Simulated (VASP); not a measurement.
Runs of VASP 6.6.1 on Br. The structure is that of space group I4/mmm (No. 139), or close to it. The cells are those of the table. 

| level | spin | cell | k mesh | cutoff (eV) | smearing | gap on the mesh (eV) | pressure (GPa) | moment (μB) |
| --- | --- | --- | --- | --- | --- | --- | --- | --- |
| PBE | off | a = 4.105 Å, angles 139.4, 139.4, 58.7°, 1 atom | 13 × 13 × 13 | 500 | gaussian 0.05 eV | none | (a) | - |
| r2SCAN | non-collinear, zero start, SOC | a = 4.105 Å, angles 139.4, 139.4, 58.7°, 1 atom | 13 × 13 × 13 | 550 | gaussian 0.025 eV | - | 0.5 | 0.00 |
| PBEsol+D3(BJ) | non-collinear, typed start | a = 4.105 Å, angles 139.4, 139.4, 58.7°, 1 atom | 13 × 13 × 13 | 500 | methfessel-paxton 0.15 eV | none | (b) | 0.00 |
| revpbe exchange, lda correlation | non-collinear, typed start | a = 4.132 Å, angles 139.4, 139.4, 58.7°, 1 atom | 10 × 10 × 10 | 500 | gaussian 0.025 eV | none | 6.6 | 0.00 |
| revpbe exchange, lda correlation | non-collinear, typed start | a = 4.159 Å, angles 139.4, 139.4, 58.7°, 1 atom | 10 × 10 × 10 | 500 | gaussian 0.025 eV | none | 5.7 | 0.00 |

Alike in all rows: task single point; potentials or basis VASP PAW PBE potentials, release 64 (Br).

Estimate the missing entries.

(a) 1.4; (b) -2.3.

Caveats: the PAW data sets were made with another functional, which shifts forces and pressure a little (at least some runs); the cell stands under pressure (at least some runs); an odd number of electrons without spin polarisation forces a metal (at least some runs); a magnetic or distorted state may lie lower (at least some runs); three body term missing (at least some runs).

A k mesh can miss the band edges, and rows without SOC leave out spin-orbit coupling on Br.

A gap of «none» marks levels without a gap at the run's occupations.

Cost: 5 timed runs behind this took 64 s to 19 min of wall time each (median 2.8 min), on one MPI rank of various Intel Xeon processors. Among them: PBE single point, 64 s; PBEsol+D3(BJ) single point, 4.6 min; r2SCAN single point with spin-orbit coupling, 19 min. Launch command of the longest: `mpirun -np 1 vasp_ncl > vasp.out`. This isn't a like-for-like benchmark. The hosts were shared with other jobs, which can slow a run.
